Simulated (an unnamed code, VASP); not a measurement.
**Al12Cl in VASP and in the unnamed code**

```xyz
13
Lattice="5.6315 0.0000 0.0000 0.0000 5.6315 0.0000 0.0000 0.0000 21.1496" Properties=species:S:1:pos:R:3 pbc="T T T"
Al    1.4079    1.4079    4.0000
Al    1.4079    4.2236    4.0000
Al    4.2236    1.4079    4.0000
Al    4.2236    4.2236    4.0000
Al    0.0000    0.0000    6.0721
Al    0.0000    2.8157    6.0721
Al    2.8157    0.0000    6.0721
Al    2.8157    2.8157    6.0721
Al    1.4079    1.4079    8.1496
Al    1.4079    4.2236    8.1496
Al    4.2236    1.4079    8.1496
Al    4.2236    4.2236    8.1496
Cl    1.8772    2.3464   11.1496
```

Alike in both runs: task single point; functional PBE; dispersion D3(BJ); k mesh 5 × 5 × 1; occupations gaussian, width 0.1 eV; no spin polarisation.

|  | VASP | unnamed code |
| --- | --- | --- |
| version | VASP 6.6.1 | unnamed code |
| potentials or method | VASP PAW PBE potentials, release 64 (Al, Cl) | scalar-relativistic, plane waves, PAW |
| plane-wave cutoff (eV) | 520 | 420 |
| valence electrons in the cell | 43 | 43 |

|  | VASP | unnamed code | unnamed code less VASP |
| --- | --- | --- | --- |
| gap on the k mesh at the Fermi level (eV) | none | none | - |
| rms of the force components (eV/Å) | 0.337 | 0.336 | -0.0002 |

Atom by atom the forces differ by 0.001 eV/Å (rms over components). A gap of «none» marks a metal or a gap that the smearing closes.

Cost of the runs:

|  | VASP | unnamed code |
| --- | --- | --- |
| wall time | not given | 36 s |
| run on | 1 core | 1 thread |
| processor | Intel Xeon 6975P-C (Granite Rapids) | Intel Xeon Platinum 8259CL (Skylake/Cascade Lake) |
| launch command | `mpirun -np 1 vasp_std > vasp.out` | `dft run input.yaml --threads 1 --pin off --max-ram 3072MiB --backend cpu --events-out ev --progress --plain --runs-dir out` |

Each time is that of a single run on a shared host, so it is rough. A run may also have computed things that aren't shown. The unnamed code was a development build.
